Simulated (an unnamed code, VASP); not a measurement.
## SnO2 in VASP and in the unnamed code

```
Sn O
1.0
     4.82779    0.00000    0.00000
     0.00000    4.82781    0.00000
     0.00000    0.00000    3.23790
Sn O
2 4
Direct
  0.50000 0.50000 0.50000
  0.00000 0.00000 0.00000
  0.30657 0.30663 0.00000
  0.80657 0.19337 0.50000
  0.19343 0.80663 0.50000
  0.69343 0.69337 0.00000
```

Alike in both runs: functional PBE; k mesh 6 × 6 × 8; occupations gaussian, width 0.02 eV; no spin polarisation.

The unnamed code relaxed the structure, and its values are those at the end. VASP's run is a single point on that final structure, the one shown.

```csv
,VASP,unnamed code
version,VASP 6.6.1,unnamed code
potentials or method,"VASP PAW PBE potentials, release 64 (Sn_d, O)","scalar-relativistic, plane waves, PAW"
plane-wave cutoff (eV),520,520
valence electrons in the cell,52,52
```

VASP gave:

* gap on the k mesh at the Fermi level (eV): 0.67
* least direct gap on the mesh (eV): 0.67
* pressure (GPa): 0.6
* rms of the force components (eV/Å): 0.009

Question: What did the unnamed code give for the same quantities?

Answer: gap on the k mesh at the Fermi level (eV): 0.68; least direct gap on the mesh (eV): 0.68; pressure (GPa): 0.0; rms of the force components (eV/Å): 0.000.

Cost of the runs:

|  | VASP | unnamed code |
| --- | --- | --- |
| wall time | not given | 85 s |
| run on | 1 core | 2 threads |
| processor | AMD EPYC 7R43 (Zen 3) | Arm Neoverse N1 |
| launch command | `mpirun -np 1 vasp_std > vasp.out` | `dft run input.yaml --threads 2 --pin off --max-ram 4096MiB --backend cpu --events-out ev --progress --plain --runs-dir out` |

Each run was timed once on a host shared with other jobs, which can slow it. The unnamed code's time covers its whole relaxation, of 6 steps. The unnamed code was a development build.
